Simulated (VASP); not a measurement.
Write the native input for VASP 6.6.1 that does the following.

| Quantity | Value |
| --- | --- |
| Task | single point |
| Functional | PBE |
| Potentials or basis | VASP PAW PBE potentials, release 64 (Cr_pv) |
| Cutoff | 500 eV |
| k mesh | 37 × 37 × 37 |
| Occupations | fermi-dirac, width 0.0612256 eV |
| Spin | no spin polarisation |
| Dipole correction | no |
| Further INCAR settings | ALGO = Normal; EDIFF = 1e-06; NBANDS = 19 |

The structure of Cr lies in POSCAR:

```
Cr
1.0
    0.0000000000      2.5651500735      2.5651500735
    2.5651500735      0.0000000000      2.5651500735
    2.5651500735      2.5651500735      0.0000000000
Cr
2
Direct
    0.0000000000      0.0000000000      0.0000000000
    0.2500000000      0.2500000000      0.2500000000
```

This isn't the form of Cr at room conditions, which is bcc.

These files were run (other wordings do the same):

INCAR

```
ALGO = Normal ; EDIFF = 1E-6
ENCUT = 500 ; GGA = PE
GGA_COMPAT = False ; ISIF = 2
ISMEAR = -1 ; LASPH = True
LCHARG = True ; LELF = True
LREAL = False ; LVHAR = True
LWAVE = False ; NBANDS = 19
NELM = 120 ; PREC = Accurate
SIGMA = 0.06122561905347299
```

KPOINTS

```
k-points
0
Gamma
  37 37 37
```

Potentials or basis: VASP PAW PBE potentials, release 64 (Cr_pv).

Run with:

```bash
$ cat potpaw_PBE.64/Cr_pv/POTCAR > POTCAR
$ mpirun -np 1 vasp_std > vasp.out
```

It gave:

| Item | Value |
| --- | --- |
| Pressure | -1.9 GPa |
| Band gap on the k mesh | zero (bands 12 and 13 overlap by 0.61 eV) |

Caveat: the run has no spin polarisation.

Run time: 15 min on 1 thread of Oxide Virtual Turin-like Processor, with other jobs on the host, peak memory 0.66 GiB.
